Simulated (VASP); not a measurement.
A run of VASP 6.6.1:

File INCAR:

```
SYSTEM = Rh
PREC = Accurate
ENCUT = 400
EDIFF = 1E-6
ISMEAR = 0
SIGMA = 0.1
LREAL = .False.
LASPH = .True.
NELM = 200
ALGO = Normal
ISIF = 2
LWAVE = .False.
LCHARG = .False.
ISPIN = 2
MAGMOM = 1
LORBIT = 11
LMAXMIX = 4
LDIPOL = .True.
IDIPOL = 3
DIPOL = 0.5 0.5 0.294
GGA = PE
NBANDS = 18
GGA_COMPAT = .False.
NELMDL = -8
```

Contents of KPOINTS:

```
regular mesh
0
Gamma
  8 8 1
  0 0 0
```

Contents of POSCAR:

```
Rh
1.0
    2.4272611681      0.1188159058      0.0000000000
   -0.2936993101      2.4123545993      0.0000000000
    0.0000000000      0.0000000000     23.8000000000
Rh
1
Direct
    0.5000000000      0.5000000000      0.2941176471
```

Potentials or basis: VASP PAW PBE potentials, release 64 (Rh_pv).

Command:

```bash
$ cat potpaw_PBE.64/Rh_pv/POTCAR > POTCAR
$ mpirun -np 1 vasp_std > vasp.out
```

Hardware: 1 thread of Intel Xeon 8481C (shared host).

Task: How long does it take, and how much memory?

Result: Run time: 2.6 min on 1 thread of Intel Xeon 8481C, with other jobs on the host, peak memory 0.24 GiB. Counts: scf iterations 33, k points 21.
